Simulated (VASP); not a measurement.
# Al (Cmmm) in VASP: further runs

Runs on Al. Level: PBE. Tasks: single point.

Program: VASP 6.6.1. These are calculated values, not measurements. Logs are shortened: lines on timing, memory, paths and dates and some standing lists are left out, and cuts for length are marked.

**1. The cell of the first run**

The typed cell holds 4 atoms: a = 2.804 Å, b = 5.559 Å, c = 5.559 Å, α = 119.95°, β = 90.00°, γ = 90.00°.

This isn't the form of Al at room conditions, which is fcc.

**2. Single point, PBE**

INCAR

```
  ALGO = Normal
  EDIFF = 1E-6
  ENCUT = 520
  GGA = PE
  ISIF = 2
  ISMEAR = 0
  LASPH = True
  LCHARG = False
  LREAL = False
  LWAVE = False
  NBANDS = 14
  NELM = 100
  PREC = Accurate
  SIGMA = 0.2
```

KPOINTS

```
k-points
0
Gamma
  8 4 4
```

POSCAR

```
Al
1.0
    0.0000000000      0.0000000000      2.8040724485
    2.7819908798     -4.8132634381      0.0000000000
    2.7819908798      4.8132634381      0.0000000000
Al
4
Direct
    0.5000000000      0.0000000000      0.0000000000
    0.5000000000      1.0000000000      0.5000000000
    0.5000000000      0.5000000000      1.0000000000
    0.5000000000      0.5000000000      0.5000000000
```

Potentials or basis: VASP PAW PBE potentials, release 64 (Al).

On the command line:

```console
$ cat potpaw_PBE.64/Al/POTCAR > POTCAR
$ mpirun -np 1 vasp_std > vasp.out
```

OUTCAR:

```text
EDIFF = 1E-6
   ENCUT = 520
   GGA = PE
   ISIF = 2
   ISMEAR = 0
   LASPH = True
   LREAL = False
   NELM = 100
   PREC = Accurate

 ion  position               nearest neighbor table
   1  0.500  0.000  0.000-   2 2.78   3 2.78   2 2.78   3 2.78   4 2.78   4 2.78
   2  0.500  0.000  0.500-   1 2.78   4 2.78   1 2.78   4 2.78   3 2.78   3 2.78
   3  0.500  0.500  0.000-   1 2.78   4 2.78   4 2.78   1 2.78   2 2.78   2 2.78
   4  0.500  0.500  0.500-   2 2.78   3 2.78   3 2.78   2 2.78   1 2.78   1 2.78

  LATTYP: Found a base centered orthorhombic cell.
 ALAT       =     5.5639817596
 B/A-ratio  =     1.7301506892
 C/A-ratio  =     0.5039686630

  Lattice vectors:

 A1 = (   2.7819908798,  -4.8132634381,   0.0000000000)
 A2 = (   2.7819908798,   4.8132634381,   0.0000000000)
 A3 = (   0.0000000000,   0.0000000000,   2.8040724485)

Analysis of symmetry for initial positions (statically):
=====================================================================
 Subroutine PRICEL returns following result:

  LATTYP: Found a base centered orthorhombic cell.
 ALAT       =     2.7819908798
 B/A-ratio  =     1.7301506892
 C/A-ratio  =     1.0079373261

  Lattice vectors:

 A1 = (   1.3909954399,  -2.4066317190,   0.0000000000)
 A2 = (   1.3909954399,   2.4066317190,   0.0000000000)
 A3 = (   0.0000000000,   0.0000000000,   2.8040724485)

   4 primitive cells build up your supercell.

 Routine SETGRP: Setting up the symmetry group for a
 base centered orthorhombic supercell.

 Subroutine GETGRP returns: Found  8 space group operations
 (whereof  8 operations were pure point group operations)
 out of a pool of  8 trial point group operations.

The static configuration has the point symmetry D_2h.

Analysis of symmetry for dynamics (positions and initial velocities):
=====================================================================
 Subroutine PRICEL returns following result:

  LATTYP: Found a base centered orthorhombic cell.
 ALAT       =     2.7819908798
 B/A-ratio  =     1.7301506892
 C/A-ratio  =     1.0079373261

  Lattice vectors:

 A1 = (   1.3909954399,  -2.4066317190,   0.0000000000)
 A2 = (   1.3909954399,   2.4066317190,   0.0000000000)
 A3 = (   0.0000000000,   0.0000000000,   2.8040724485)

   4 primitive cells build up your supercell.

 Routine SETGRP: Setting up the symmetry group for a
 base centered orthorhombic supercell.

 Subroutine GETGRP returns: Found  8 space group operations
 (whereof  8 operations were pure point group operations)
[... 112 lines left out ...]
   NUPDOWN=      -1.0000    fix difference up-down
   EMIN   =  10.00;   EMAX   =-10.00  energy-range for DOS
   EFERMI =   0.00;   METHOD = LEGACY
   ISMEAR =     0;   SIGMA  =   0.20  broadening in eV -4-tet -1-fermi 0-gaus
   EFERMI_NEDOS =   21; number of points for ismear=-14 and -15
   IALGO  =     38    algorithm
   IMIX   =      4    mixing-type and parameters
     AMIX     =   0.40;   BMIX     =  1.00
     AMIX_MAG =   1.60;   BMIX_MAG =  1.00
  volume/ion in A,a.u.               =      18.77       126.69
  Fermi-wavevector in a.u.,A,eV,Ry     =   0.888376  1.678788 10.737892  0.789213
  Thomas-Fermi vector in A             =   2.009798
   LORBIT       =      0    0 simple, 1 ext, 2 COOP (PROOUT), +10 PAW based schemes
   GGA     = PE    functional components
   LHFCALC =     F    Hartree Fock is set to
   AEXX    =    0.0000 exact exchange contribution
   IVDW    =     0    specifies the selected vdW correction
   LEPSILON=     F    determine dielectric tensor
   LRPA    =     F    only Hartree local field effects (RPA)
 non-spin polarized calculation
 Gauss-broadening in eV      SIGMA  =   0.20
  energy-cutoff  :      520.00
  volume of cell :       75.10
 maximum number of plane-waves:      2048
 NGX is ok and might be reduce to    24

 number of electron      12.0000000 magnetization

 Free energy of the ion-electron system (eV)
  ---------------------------------------------------
  ext. energy  EPLUGINS =         0.00000000
  ---------------------------------------------------
  free energy    TOTEN  =       -14.11702037 eV

  energy without entropy =      -14.07327521  energy(sigma->0) =      -14.09514779

 E-fermi :   6.5603     XC(G=0):  -9.6940

 val. band max:        6.5530635505   @ k =   0.5000   0.2500   0.0000
 cond. band min:       6.6328222035   @ k =   0.2500   0.0000   0.0000
 fundamental gap:      0.0797586530
 Fermi energy:         6.5603047029

 k-point     1 :       0.0000    0.0000    0.0000
  band No.  band energies     occupation
      1      -3.6508      2.00000
      2       2.5417      2.00000
      3       2.5417      2.00000
      4       2.5476      2.00000
      5       2.6262      2.00000
      6       2.6262      2.00000
      7       2.6406      2.00000
      8      13.8168      0.00000
      9      13.9450      0.00000
     10      14.0749      0.00000
     11      14.1067      0.00000
     12      14.1067      0.00000
     13      14.2243      0.00000
     14      14.2371      0.00000
[... 377 lines left out ...]
      1       0.0376      2.00000
      2       1.5795      2.00000
      3       1.5845      2.00000
      4       4.7913      2.00000
      5       5.8288      2.00000
      6       6.2008      1.98898
      7       6.2057      1.98784
      8       6.2406      1.97621
      9       8.5830      0.00000
     10      10.7302      0.00000
     11      10.7456      0.00000
     12      11.4411      0.00000
     13      11.6703      0.00000
     14      13.4959      0.00000

 [... further k-points ...]

------------------------ aborting loop because EDIFF is reached ----------------------------------------

  FORCE on cell =-STRESS in cart. coord.  units (eV):
  Direction    XX          YY          ZZ          XY          YZ          ZX
  --------------------------------------------------------------------------------------
  -------------------------------------------------------------------------------------
  Total       -0.1245219     -0.0788608      0.0401326     -0.0000000      0.0000000      0.0000000
  in kB       -2.6566960     -1.6825085      0.8562350     -0.0000000      0.0000000      0.0000000
  external PRESSURE =      -1.1609898 kB  Pullay stress =       0.0000000 kB

 VOLUME and BASIS-vectors are now :
 -----------------------------------------------------------------------------
  energy-cutoff  :      520.00
  volume of cell :       75.10
      direct lattice vectors                 reciprocal lattice vectors
     0.000000000  0.000000000  2.804072448     0.000000000  0.000000000  0.356624167
     2.781990880 -4.813263438  0.000000000     0.179727404 -0.103879625  0.000000000
     2.781990880  4.813263438  0.000000000     0.179727404  0.103879625  0.000000000

 POSITION                                       TOTAL-FORCE (eV/Angst)
 -----------------------------------------------------------------------------------
      0.00000      0.00000      1.40204        -0.000000      0.000000      0.000000
      1.39100      2.40663      1.40204         0.000000     -0.000000     -0.000000
      1.39100     -2.40663      1.40204         0.000000     -0.000000      0.000000
      2.78199      0.00000      1.40204        -0.000000     -0.000000     -0.000000
 -----------------------------------------------------------------------------------
    total drift:                               -0.000000      0.000000     -0.000000

  FREE ENERGIE OF THE ION-ELECTRON SYSTEM (eV)
  ---------------------------------------------------
  free  energy   TOTEN  =       -14.1170203702 eV

  energy  without entropy=      -14.0732752150  energy(sigma->0) =      -14.09514779
```

stdout:

```text
POSCAR found type information on POSCAR Al
 POSCAR found :  1 types and       4 ions
 scaLAPACK will be used
 LDA part: xc-table for (Slater+PW92), standard interpolation
 POSCAR, INCAR and KPOINTS ok, starting setup
 FFT: planning ... GRIDC
 FFT: planning ... GRID_SOFT
 FFT: planning ... GRID
 WAVECAR not read
 entering main loop
```

It took 22 s on 1 thread of Intel Xeon Platinum 8488C (Sapphire Rapids), shared host; peak memory 0.19 GiB.

Results:

```yaml
Free_energy: -14.1170 eV
Pressure: -0.1 GPa
Band_gap_on_the_k_mesh: zero (bands 6 and 7 overlap by 5.31 eV)
```

**3. Single point, PBE**

INCAR

```
PREC     = Accurate       # precision mode
ENCUT    = 520            # plane-wave cutoff, eV
EDIFF    = 1E-6           # SCF threshold, eV
ISMEAR   = 0              # smearing method
SIGMA    = 0.1            # smearing width, eV
LREAL    = F              # projectors in reciprocal space
LASPH    = T              # aspherical terms in the spheres
NELM     = 100            # most SCF steps
ALGO     = Fast           # electronic algorithm
ISIF     = 2              # what is computed and relaxed
LWAVE    = F              # write WAVECAR
LCHARG   = F              # write CHGCAR
GGA      = PE             # functional
NBANDS   = 8              # bands
```

KPOINTS

```
regular mesh
0
Gamma
  22 22 20
```

POSCAR

```
Al
1.0
    1.3909954399     -2.4066317190      0.0000000000
    1.3909954399      2.4066317190      0.0000000000
    0.0000000000      0.0000000000      2.8040724485
Al
1
Direct
    0.0000000000      0.0000000000      0.5000000000
```

Potentials or basis: VASP PAW PBE potentials, release 64 (Al).

On the command line:

```console
$ cat potpaw_PBE.64/Al/POTCAR > POTCAR
$ mpirun -np 1 vasp_std > vasp.out
```

OUTCAR:

```text
PREC = Accurate
   ENCUT = 520
   EDIFF = 1E-6
   ISMEAR = 0
   LREAL = F
   LASPH = T
   NELM = 100
   ISIF = 2
   GGA = PE

 ion  position               nearest neighbor table
   1  0.000  0.000  0.500-

  LATTYP: Found a base centered orthorhombic cell.
 ALAT       =     2.7819908798
 B/A-ratio  =     1.7301506892
 C/A-ratio  =     1.0079373261

  Lattice vectors:

 A1 = (   1.3909954399,  -2.4066317190,   0.0000000000)
 A2 = (   1.3909954399,   2.4066317190,   0.0000000000)
 A3 = (   0.0000000000,   0.0000000000,   2.8040724485)

Analysis of symmetry for initial positions (statically):
=====================================================================
 Subroutine PRICEL returns:
 Original cell was already a primitive cell.

 Routine SETGRP: Setting up the symmetry group for a
 base centered orthorhombic supercell.

 Subroutine GETGRP returns: Found  8 space group operations
 (whereof  8 operations were pure point group operations)
 out of a pool of  8 trial point group operations.

The static configuration has the point symmetry D_2h.

Analysis of symmetry for dynamics (positions and initial velocities):
=====================================================================
 Subroutine PRICEL returns:
 Original cell was already a primitive cell.

 Routine SETGRP: Setting up the symmetry group for a
 base centered orthorhombic supercell.

 Subroutine GETGRP returns: Found  8 space group operations
 (whereof  8 operations were pure point group operations)
 out of a pool of  8 trial point group operations.

The dynamic configuration has the point symmetry D_2h.

 Subroutine INISYM returns: Found  8 space group operations
 (whereof  8 operations are pure point group operations),
 and found     1 'primitive' translations

----------------------------------------------------------------------------------------

                                     Primitive cell

  volume of cell :      18.7739

  direct lattice vectors                    reciprocal lattice vectors
     1.390995440 -2.406631719  0.000000000     0.359454809 -0.207759250  0.000000000
     1.390995440  2.406631719  0.000000000     0.359454809  0.207759250  0.000000000
     0.000000000  0.000000000  2.804072448     0.000000000  0.000000000  0.356624167

  length of vectors
     2.779702240  2.779702240  2.804072448     0.415176668  0.415176668  0.356624167

  position of ions in fractional coordinates (direct lattice)
     0.000000000  0.000000000  0.500000000

  ion indices of the primitive-cell ions
   primitive index   ion index
                 1           1

----------------------------------------------------------------------------------------

 KPOINTS: regular mesh

Automatic generation of k-mesh.
 Grid dimensions read from file:
 generate k-points for:   22   22   20

 Generating k-lattice:

  Cartesian coordinates                     Fractional coordinates (reciprocal lattice)
     0.016338855 -0.009443602  0.000000000     0.045454545  0.000000000  0.000000000
     0.016338855  0.009443602  0.000000000     0.000000000  0.045454545  0.000000000
     0.000000000  0.000000000  0.017831208     0.000000000  0.000000000  0.050000000

  Length of vectors
     0.018871667  0.018871667  0.017831208

  Shift w.r.t. Gamma in fractional coordinates (k-lattice)
     0.000000000  0.000000000  0.000000000

 Subroutine IBZKPT returns following result:
 ===========================================

 Found   1463 irreducible k-points:

 Following reciprocal coordinates:
            Coordinates               Weight
  0.000000  0.000000  0.000000      1.000000
  0.045455  0.000000  0.000000      4.000000
  0.090909  0.000000  0.000000      4.000000
  0.136364  0.000000  0.000000      4.000000
  0.181818  0.000000  0.000000      4.000000
  0.227273  0.000000  0.000000      4.000000
[... 16 lines left out ...]
  0.500000  0.045455  0.000000      4.000000
 -0.454545  0.045455  0.000000      4.000000
 [... further k-points ...]
   k-points           NKPTS =   1463   k-points in BZ     NKDIM =   1463   number of bands    NBANDS=      8
   number of dos      NEDOS =    301   number of ions     NIONS =      1
   total plane-waves  NPLWV =  13824
   dimension x,y,z NGX =    24 NGY =   24 NGZ =   24
   dimension x,y,z NGXF=    48 NGYF=   48 NGZF=   48
   ions per type =               1
   NGX,Y,Z   is equivalent  to a cutoff of  14.35, 14.35, 14.23 a.u.
   NGXF,Y,Z  is equivalent  to a cutoff of  28.71, 28.71, 28.46 a.u.
 SYSTEM =  unknown system
   PREC   = accura    normal or accurate (medium, high low for compatibility)
   ISTART =      0    job   : 0-new  1-cont  2-samecut
   ICHARG =      2    charge: 1-file 2-atom 10-const
   ISPIN  =      1    spin polarized calculation?
   LNONCOLLINEAR =      F non collinear calculations
   LSORBIT =      F    spin-orbit coupling
   LASPH  =      T    aspherical Exc in radial PAW
   ENCUT  =  520.0 eV  38.22 Ry    6.18 a.u.   5.17  5.17  5.21*2*pi/ulx,y,z
   NELM   =    100;   NELMIN=  2; NELMDL= -5     # of ELM steps
   EDIFF  = 0.1E-05   stopping-criterion for ELM
   LREAL  =      F    real-space projection
   EDIFFG = 0.1E-04   stopping-criterion for IOM
   NSW    =      0    number of steps for IOM
   IBRION =     -1    ionic relax: 0-MD 1-quasi-New 2-CG
   NFREE  =      0    steps in history (QN), initial steepest desc. (CG)
   ISIF   =      2    stress and relaxation
   ISYM   =      2    0-nonsym 1-usesym 2-fastsym
   POTIM  = 0.5000    time-step for ionic-motion
   TEBEG  =    0.0;   TEEND  =   0.0 temperature during run
   PSTRESS=    0.0 pullay stress
   NELECT =       3.0000    total number of electrons
   NUPDOWN=      -1.0000    fix difference up-down
   EMIN   =  10.00;   EMAX   =-10.00  energy-range for DOS
   EFERMI =   0.00;   METHOD = LEGACY
   ISMEAR =     0;   SIGMA  =   0.10  broadening in eV -4-tet -1-fermi 0-gaus
   EFERMI_NEDOS =   21; number of points for ismear=-14 and -15
   IALGO  =     68    algorithm
   IMIX   =      4    mixing-type and parameters
     AMIX     =   0.40;   BMIX     =  1.00
     AMIX_MAG =   1.60;   BMIX_MAG =  1.00
  volume/ion in A,a.u.               =      18.77       126.69
  Fermi-wavevector in a.u.,A,eV,Ry     =   0.888376  1.678788 10.737892  0.789213
  Thomas-Fermi vector in A             =   2.009798
   LORBIT       =      0    0 simple, 1 ext, 2 COOP (PROOUT), +10 PAW based schemes
   GGA     = PE    functional components
   LHFCALC =     F    Hartree Fock is set to
   AEXX    =    0.0000 exact exchange contribution
   IVDW    =     0    specifies the selected vdW correction
   LEPSILON=     F    determine dielectric tensor
   LRPA    =     F    only Hartree local field effects (RPA)
 non-spin polarized calculation
 RMM-DIIS sequential band-by-band and
 Gauss-broadening in eV      SIGMA  =   0.10
  energy-cutoff  :      520.00
  volume of cell :       18.77
 maximum number of plane-waves:       527
 NGX is ok and might be reduce to    24

 number of electron       3.0000000 magnetization

 Free energy of the ion-electron system (eV)
  ---------------------------------------------------
  ext. energy  EPLUGINS =         0.00000000
  ---------------------------------------------------
  free energy    TOTEN  =        -3.52834106 eV

  energy without entropy =       -3.52617782  energy(sigma->0) =       -3.52725944

 E-fermi :   6.4696     XC(G=0):  -9.6929

 val. band max:        6.4675944076   @ k =   0.4545   0.0455   0.4500
 cond. band min:       6.4723277141   @ k =   0.3636   0.0000   0.1000
 fundamental gap:      0.0047333066
 Fermi energy:         6.4696269941

 k-point     1 :       0.0000    0.0000    0.0000
  band No.  band energies     occupation
      1      -3.6477      2.00000
      2      13.8161      0.00000
      3      13.9449      0.00000
      4      19.4130      0.00000
      5      19.4468      0.00000
      6      19.5049      0.00000
      7      19.5287      0.00000
      8      23.2315      0.00000
[... 243 lines left out ...]
 k-point    24 :      -0.4545    0.0455    0.0000
  band No.  band energies     occupation
      1       1.0669      2.00000
      2       4.3886      2.00000
      3      12.8212      0.00000
      4      15.6806      0.00000
      5      18.0372      0.00000
      6      21.0301      0.00000
      7      21.3314      0.00000
      8      24.3957      0.00000

 [... further k-points ...]

------------------------ aborting loop because EDIFF is reached ----------------------------------------

  FORCE on cell =-STRESS in cart. coord.  units (eV):
  Direction    XX          YY          ZZ          XY          YZ          ZX
  --------------------------------------------------------------------------------------
  -------------------------------------------------------------------------------------
  Total       -0.0059146      0.0012904      0.0008803     -0.0000000      0.0000000      0.0000000
  in kB       -0.5047531      0.1101222      0.0751287     -0.0000000      0.0000000      0.0000000
  external PRESSURE =      -0.1065007 kB  Pullay stress =       0.0000000 kB

 VOLUME and BASIS-vectors are now :
 -----------------------------------------------------------------------------
  energy-cutoff  :      520.00
  volume of cell :       18.77
      direct lattice vectors                 reciprocal lattice vectors
     1.390995440 -2.406631719  0.000000000     0.359454809 -0.207759250  0.000000000
     1.390995440  2.406631719  0.000000000     0.359454809  0.207759250  0.000000000
     0.000000000  0.000000000  2.804072448     0.000000000  0.000000000  0.356624167

 POSITION                                       TOTAL-FORCE (eV/Angst)
 -----------------------------------------------------------------------------------
      0.00000      0.00000      1.40204         0.000000      0.000000      0.000000
 -----------------------------------------------------------------------------------
    total drift:                               -0.000000      0.000000     -0.000000

  FREE ENERGIE OF THE ION-ELECTRON SYSTEM (eV)
  ---------------------------------------------------
  free  energy   TOTEN  =        -3.5283410623 eV

  energy  without entropy=       -3.5261778168  energy(sigma->0) =       -3.52725944
```

Wall time 88 s (1 thread of Intel Xeon Platinum 8488C (Sapphire Rapids), shared host); peak memory 0.3 GiB.

What came out:

```yaml
Free_energy: -3.5283 eV
Pressure: 0.0 GPa
Band_gap_on_the_k_mesh: zero (an odd number of electrons rules out a gap without spin polarisation)
```

The gap in the log of VASP goes by the Fermi energy; the results here count the filled bands.